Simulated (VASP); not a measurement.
# CuSi16Ni16 (a cell with a defect) in VASP: a series of runs

The runs below take CuSi16Ni16 (a cell with a defect) through single point, with PBE.

All numbers are computed with VASP 6.6.1; they aren't measurements. Logs are shortened: lines on timing, memory, paths and dates and some standing lists are left out, and cuts for length are marked.

**1. The cell of the first run**

The cell holds a defect, 33 atoms: a = 8.324 Å, b = 8.324 Å, c = 8.324 Å, α = 103.76°, β = 131.83°, γ = 95.47°.

**2. Single point, PBE**

Contents of INCAR:

```
  ALGO = Normal
  EDIFF = 1E-6
  ENCUT = 520
  GGA = PE
  ISIF = 2
  ISMEAR = 1
  LASPH = True
  LCHARG = True
  LELF = True
  LREAL = Auto
  LVHAR = True
  LWAVE = False
  NBANDS = 140
  NELM = 80
  PREC = Accurate
  SIGMA = 0.1
```

Contents of KPOINTS:

```
k-points
0
Gamma
  3 2 3
```

Contents of POSCAR:

```
CuSi16Ni16
1.0
   -5.1384089300      3.3970617500      5.5985038700
    5.1384089300     -3.3970617500      5.5985038700
    5.1384089300      3.3970617500     -5.5985038700
Si Ni Cu
16 16 1
Direct
    0.1671225536      0.2022680731      0.7872981703
    0.1822127135      0.6894162913      0.2588569000
    0.6702802167      0.2069109567      0.2884001183
    0.6661548210      0.7033657332      0.7895348875
    0.3330125572      0.2929155091      0.2116425619
    0.3484021659      0.7895273335      0.7509019917
    0.8338169659      0.2927785398      0.7126629527
    0.7912440692      0.7892571839      0.1941967724
    0.3523254252      0.1482292912      0.5484044645
    0.3287979760      0.6131044712      0.0367240072
    0.8336881954      0.1179205920      0.0368963716
    0.8326848502      0.6127586302      0.5318599376
    0.1648132186      0.3832695730      0.4585829874
    0.1656717253      0.8791922193      0.9669132974
    0.6770120907      0.3833513445      0.9707057317
    0.6642952692      0.8792734148      0.4656362328
    0.4760551735      0.1021241374      0.8885938503
    0.4776831523      0.5928812829      0.3861882002
    0.9658120919      0.1021123335      0.3783294747
    0.9585805307      0.5926806374      0.8668327764
    0.0324153943      0.3980366304      0.1180555273
    0.0214888715      0.8994464640      0.6300551222
    0.5380551625      0.4059662706      0.6205912735
    0.5277432050      0.9062791923      0.1309808759
    0.0339567839      0.4087798743      0.6311593198
    0.0245320462      0.9106606616      0.1196126696
    0.5300924546      0.4087000226      0.1269571896
    0.5438423251      0.9105953874      0.6389059015
    0.4712214018      0.0914860178      0.3722883317
    0.4606467724      0.5728463133      0.8643371786
    0.9694608694      0.0898507882      0.8725049635
    0.9696631505      0.5880813372      0.3713041182
    0.1696371979      0.8907814579      0.4737219104
```

Potentials or basis: VASP PAW PBE potentials, release 64 (Si, Ni, Cu).

Run with:

```
$ cat potpaw_PBE.64/Si/POTCAR potpaw_PBE.64/Ni/POTCAR potpaw_PBE.64/Cu/POTCAR > POTCAR
$ mpirun -np 1 vasp_std > vasp.out
```

OUTCAR:

```text
EDIFF = 1E-6
   ENCUT = 520
   GGA = PE
   ISIF = 2
   ISMEAR = 1
   LASPH = True
   LREAL = Auto
   NELM = 80
   PREC = Accurate

 ion  position               nearest neighbor table
   1  0.167  0.202  0.787-  22 2.30  25 2.32  27 2.32  31 2.38  19 2.42  17 2.42   7 2.64   5 2.64
                            10 3.14
   2  0.182  0.689  0.259-  33 2.21  21 2.22  18 2.26  20 2.26  26 2.43  28 2.44  32 2.65  10 2.81
                            14 3.14  16 3.14
   3  0.670  0.207  0.288-  24 2.28  27 2.31  25 2.31  17 2.37  19 2.37  29 2.39   5 2.65   7 2.65
                            12 3.09
   4  0.666  0.703  0.790-  23 2.25  28 2.29  26 2.29  20 2.41  18 2.41  30 2.43   6 2.64   8 2.64
[... 45 lines left out ...]
  27  0.530  0.409  0.127-  15 2.30   3 2.31   1 2.32   5 2.38  12 2.39  10 2.40  17 2.61  30 2.62
                            18 2.65  32 2.71
  28  0.544  0.911  0.639-  16 2.23   4 2.29  11 2.37  33 2.39   2 2.44   6 2.59   9 2.59  31 2.64
                            18 2.69  17 2.71  29 2.74
  29  0.471  0.091  0.372-   9 2.25   5 2.30   7 2.31   3 2.39  16 2.42  14 2.42  24 2.56  23 2.65
                            26 2.74  28 2.74
  30  0.461  0.573  0.864-   6 2.23   8 2.23  10 2.31  13 2.36  15 2.37   4 2.43  27 2.62  25 2.62
                            23 2.65  24 2.84
  31  0.969  0.090  0.873-  11 2.27   7 2.31   5 2.31   1 2.38  16 2.42  14 2.42  22 2.56  21 2.62
                            28 2.64  26 2.65
  32  0.970  0.588  0.371-  12 2.25  13 2.37  15 2.37   8 2.43   6 2.43  33 2.48   2 2.65  21 2.69
                            25 2.71  27 2.71  22 2.73
  33  0.170  0.891  0.474-   9 2.19   8 2.20   6 2.20   2 2.21  22 2.31  26 2.39  28 2.39  17 2.46
                            19 2.46  32 2.48

  LATTYP: Found a body centered orthorhombic cell.
 ALAT       =     6.7941235000
 B/A-ratio  =     1.5126039231
 C/A-ratio  =     1.6480430095

  Lattice vectors:

 A1 = (   5.1384089300,   3.3970617500,   5.5985038700)
 A2 = (  -5.1384089300,  -3.3970617500,   5.5985038700)
 A3 = (   5.1384089300,  -3.3970617500,  -5.5985038700)

Analysis of symmetry for initial positions (statically):
=====================================================================
 Subroutine PRICEL returns:
 Original cell was already a primitive cell.

 Routine SETGRP: Setting up the symmetry group for a
 body centered orthorhombic supercell.

 Subroutine GETGRP returns: Found  1 space group operations
 (whereof  1 operations were pure point group operations)
 out of a pool of  8 trial point group operations.

The static configuration has the point symmetry C_1 .

Analysis of symmetry for dynamics (positions and initial velocities):
=====================================================================
 Subroutine PRICEL returns:
 Original cell was already a primitive cell.

 Routine SETGRP: Setting up the symmetry group for a
 body centered orthorhombic supercell.

 Subroutine GETGRP returns: Found  1 space group operations
 (whereof  1 operations were pure point group operations)
 out of a pool of  8 trial point group operations.

The dynamic configuration has the point symmetry C_1 .

 Subroutine INISYM returns: Found  1 space group operations
 (whereof  1 operations are pure point group operations),
 and found     1 'primitive' translations

----------------------------------------------------------------------------------------

                                     Primitive cell

  volume of cell :     390.8986

  direct lattice vectors                    reciprocal lattice vectors
    -5.138408930  3.397061750  5.598503870     0.000000000  0.147186020  0.089309575
     5.138408930 -3.397061750  5.598503870     0.097306385  0.000000000  0.089309575
     5.138408930  3.397061750 -5.598503870     0.097306385  0.147186020  0.000000000

  length of vectors
     8.323852500  8.323852500  8.323852500     0.172162495  0.132078510  0.176443354

  position of ions in fractional coordinates (direct lattice)
     0.167122554  0.202268073  0.787298170
     0.182212714  0.689416291  0.258856900
     0.670280217  0.206910957  0.288400118
     0.666154821  0.703365733  0.789534887
     0.333012557  0.292915509  0.211642562
     0.348402166  0.789527333  0.750901992
[... 25 lines left out ...]
     0.969663150  0.588081337  0.371304118
     0.169637198  0.890781458  0.473721910

  ion indices of the primitive-cell ions
   primitive index   ion index
                 1           1
                 2           2
[... 56 lines left out ...]
|           W    W   A  A   R    R  NN   N  II  NN   N  G    G  !!!           |
|           W    W  A    A  R    R  N N  N  II  N N  N  G       !!!           |
|           W WW W  AAAAAA  RRRRR   N  N N  II  N  N N  G  GGG   !            |
|           WW  WW  A    A  R   R   N   NN  II  N   NN  G    G                |
|           W    W  A    A  R    R  N    N  II  N    N   GGGG   !!!           |
|                                                                             |
|     Your reciprocal lattice and k-lattice belong to different lattice       |
|     classes:                                                                |
|                                                                             |
|        The reciprocal lattice is face-centered orthorhombic,                |
|        whereas your k-lattice is triclinic.                                 |
|                                                                             |
|     Results are often still useful ...                                      |
|                                                                             |
 -----------------------------------------------------------------------------

 WARNING: IBZKPT: internal override: KBLOWUP is changed to .FALSE.
      ... skipping the blow-up phase ...

 Subroutine IBZKPT returns following result:
 ===========================================

 Found     10 irreducible k-points:

 Following reciprocal coordinates:
            Coordinates               Weight
  0.000000  0.000000  0.000000      1.000000
  0.333333  0.000000 -0.000000      2.000000
  0.000000  0.500000  0.000000      1.000000
  0.333333  0.500000  0.000000      2.000000
  0.000000  0.000000  0.333333      2.000000
  0.333333  0.000000  0.333333      2.000000
 -0.333333  0.000000  0.333333      2.000000
  0.000000  0.500000  0.333333      2.000000
  0.333333  0.500000  0.333333      2.000000
 -0.333333  0.500000  0.333333      2.000000
   k-points           NKPTS =     10   k-points in BZ     NKDIM =     10   number of bands    NBANDS=    140
   number of dos      NEDOS =    301   number of ions     NIONS =     33
   total plane-waves  NPLWV = 262144
   dimension x,y,z NGX =    64 NGY =   64 NGZ =   64
   dimension x,y,z NGXF=   128 NGYF=  128 NGZF=  128
   ions per type =              16  16   1
   NGX,Y,Z   is equivalent  to a cutoff of  12.78, 12.78, 12.78 a.u.
   NGXF,Y,Z  is equivalent  to a cutoff of  25.56, 25.56, 25.56 a.u.
 SYSTEM =  unknown system
   PREC   = accura    normal or accurate (medium, high low for compatibility)
   ISTART =      0    job   : 0-new  1-cont  2-samecut
   ICHARG =      2    charge: 1-file 2-atom 10-const
   ISPIN  =      1    spin polarized calculation?
   LNONCOLLINEAR =      F non collinear calculations
   LSORBIT =      F    spin-orbit coupling
   LASPH  =      T    aspherical Exc in radial PAW
   ENCUT  =  520.0 eV  38.22 Ry    6.18 a.u.  15.48 15.48 15.48*2*pi/ulx,y,z
   NELM   =     80;   NELMIN=  2; NELMDL= -5     # of ELM steps
   EDIFF  = 0.1E-05   stopping-criterion for ELM
   LREAL  =      T    real-space projection
   EDIFFG = 0.1E-04   stopping-criterion for IOM
   NSW    =      0    number of steps for IOM
   IBRION =     -1    ionic relax: 0-MD 1-quasi-New 2-CG
   NFREE  =      0    steps in history (QN), initial steepest desc. (CG)
   ISIF   =      2    stress and relaxation
   ISYM   =      2    0-nonsym 1-usesym 2-fastsym
   POTIM  = 0.5000    time-step for ionic-motion
   TEBEG  =    0.0;   TEEND  =   0.0 temperature during run
   PSTRESS=    0.0 pullay stress
   NELECT =     235.0000    total number of electrons
   NUPDOWN=      -1.0000    fix difference up-down
   EMIN   =  10.00;   EMAX   =-10.00  energy-range for DOS
   EFERMI =   0.00;   METHOD = LEGACY
   ISMEAR =     1;   SIGMA  =   0.10  broadening in eV -4-tet -1-fermi 0-gaus
   EFERMI_NEDOS =   21; number of points for ismear=-14 and -15
   IALGO  =     38    algorithm
   IMIX   =      4    mixing-type and parameters
     AMIX     =   0.40;   BMIX     =  1.00
     AMIX_MAG =   1.60;   BMIX_MAG =  1.00
  volume/ion in A,a.u.               =      11.85        79.94
  Fermi-wavevector in a.u.,A,eV,Ry     =   1.381686  2.611008 25.974295  1.909057
  Thomas-Fermi vector in A             =   2.506447
   LORBIT       =      0    0 simple, 1 ext, 2 COOP (PROOUT), +10 PAW based schemes
   GGA     = PE    functional components
   LHFCALC =     F    Hartree Fock is set to
   AEXX    =    0.0000 exact exchange contribution
   IVDW    =     0    specifies the selected vdW correction
   LEPSILON=     F    determine dielectric tensor
   LRPA    =     F    only Hartree local field effects (RPA)
 non-spin polarized calculation
 Methfessel and Paxton  Order N= 1 SIGMA  =   0.10
  energy-cutoff  :      520.00
  volume of cell :      390.90
 maximum number of plane-waves:     10544
 NGX is ok and might be reduce to    64
   NGX = 31   NGY = 31   NGZ = 31

 number of electron     234.9999998 magnetization

 Free energy of the ion-electron system (eV)
  ---------------------------------------------------
  ext. energy  EPLUGINS =         0.00000000
  ---------------------------------------------------
  free energy    TOTEN  =      -191.93686415 eV

  energy without entropy =     -191.92974297  energy(sigma->0) =     -191.93449042

 E-fermi :  10.8224     XC(G=0): -12.3320

 val. band max:       10.8201819087   @ k =   0.3333   0.0000  -0.0000
 cond. band min:      10.8231065278   @ k =   0.0000   0.0000   0.3333
 fundamental gap:      0.0029246191
 Fermi energy:        10.8224417943

 k-point     1 :       0.0000    0.0000    0.0000
  band No.  band energies     occupation
      1      -2.4498      2.00000
      2      -0.6218      2.00000
      3      -0.4701      2.00000
      4       0.5157      2.00000
      5       0.7952      2.00000
      6       1.0038      2.00000
[... 1309 lines left out ...]
    128      12.8579      0.00000
    129      12.9867      0.00000
 [bands above 129 left out]

------------------------ aborting loop because EDIFF is reached ----------------------------------------

  FORCE on cell =-STRESS in cart. coord.  units (eV):
  Direction    XX          YY          ZZ          XY          YZ          ZX
  --------------------------------------------------------------------------------------
  -------------------------------------------------------------------------------------
  Total       18.3102441     16.8969846     14.5385781     -0.5648845     -0.2978783     -0.8173977
  in kB       75.0482615     69.2557299     59.5893211     -2.3152939     -1.2209150     -3.3502707
  external PRESSURE =      67.9644375 kB  Pullay stress =       0.0000000 kB

 VOLUME and BASIS-vectors are now :
 -----------------------------------------------------------------------------
  energy-cutoff  :      520.00
  volume of cell :      390.90
      direct lattice vectors                 reciprocal lattice vectors
    -5.138408930  3.397061750  5.598503870     0.000000000  0.147186020  0.089309575
     5.138408930 -3.397061750  5.598503870     0.097306385  0.000000000  0.089309575
     5.138408930  3.397061750 -5.598503870     0.097306385  0.147186020  0.000000000

 POSITION                                       TOTAL-FORCE (eV/Angst)
 -----------------------------------------------------------------------------------
      4.22605      2.55511     -2.33966        -0.000656     -0.001677     -0.005907
      3.93633     -0.84365      3.43061        -0.001221     -0.000359      0.009069
     -0.89906      2.55381      3.29635         0.003741     -0.000712     -0.003331
      4.24816      2.55569      3.24705        -0.003746     -0.000867     -0.007609
      0.88147      0.85518      2.31938        -0.007459      0.002354     -0.003693
      6.12512      1.05233      2.16677         0.003064      0.001700     -0.002372
[... 25 lines left out ...]
     -0.05281      2.55760      6.64229        -0.010685      0.000694      0.015832
      6.13971     -0.84051      3.28462         0.006476     -0.000759     -0.000142
 -----------------------------------------------------------------------------------
    total drift:                               -0.004319      0.000808      0.001255

  FREE ENERGIE OF THE ION-ELECTRON SYSTEM (eV)
  ---------------------------------------------------
  free  energy   TOTEN  =      -191.9368641489 eV

  energy  without entropy=     -191.9297429655  energy(sigma->0) =     -191.93449042
```

It took 23 min on 1 thread of Intel Xeon Platinum 8488C (Sapphire Rapids), shared host; peak memory 0.78 GiB.

What came out:

| Quantity | Value |
| --- | --- |
| Free energy | -191.9369 eV |
| Pressure | 6.8 GPa |
| Largest force | 0.028 eV/Å |
| Band gap on the k mesh | zero (an odd number of electrons rules out a gap without spin polarisation) |

Forces on the atoms (eV/Å):
```
Si  -0.001 -0.002 -0.006
Si  -0.001  0.000  0.009
Si   0.004 -0.001 -0.003
Si  -0.004 -0.001 -0.008
Si  -0.007  0.002 -0.004
Si   0.003  0.002 -0.002
Si  -0.007 -0.001 -0.005
Si   0.002 -0.001 -0.001
Si   0.008  0.005  0.006
Si   0.007  0.001  0.000
Si   0.002  0.004  0.002
Si   0.002  0.000 -0.008
Si  -0.008  0.002  0.002
Si  -0.003  0.000  0.006
Si  -0.007 -0.009  0.001
Si  -0.004 -0.003  0.007
Ni   0.009  0.001  0.001
Ni   0.011  0.006 -0.003
Ni   0.011 -0.006  0.002
Ni   0.009 -0.009 -0.002
Ni  -0.008  0.004  0.006
Ni  -0.015  0.002  0.001
Ni  -0.005  0.001  0.020
Ni   0.000  0.001 -0.008
Ni   0.012  0.000  0.002
Ni   0.022  0.010 -0.015
Ni   0.011  0.002  0.006
Ni   0.022 -0.008 -0.016
Ni  -0.021 -0.001  0.002
Ni  -0.020 -0.001 -0.006
Ni  -0.018 -0.001 -0.004
Ni  -0.011  0.001  0.016
Cu   0.006 -0.001  0.000
```

Levels at points of the mesh, in eV from the Fermi level:
| k point | band 113 | band 114 | band 115 | band 116 | band 117 | band 118 | band 119 | band 120 | band 121 | band 122 |
| --- | --- | --- | --- | --- | --- | --- | --- | --- | --- | --- |
| (0.00, 0.00, 0.00) | -1.23 | -1.13 | -0.93 | -0.12 | -0.05 | 0.12 | 0.26 | 0.28 | 0.42 | 0.55 |
| (0.00, 0.50, 0.00) | -1.46 | -0.85 | -0.60 | -0.18 | -0.09 | 0.03 | 0.05 | 0.19 | 0.29 | 0.69 |

Caveat: the k points lie up to 0.41 Å⁻¹ apart, too coarse for converged energies and pressures of a metal.

(Part 1 of 2 ends here.)
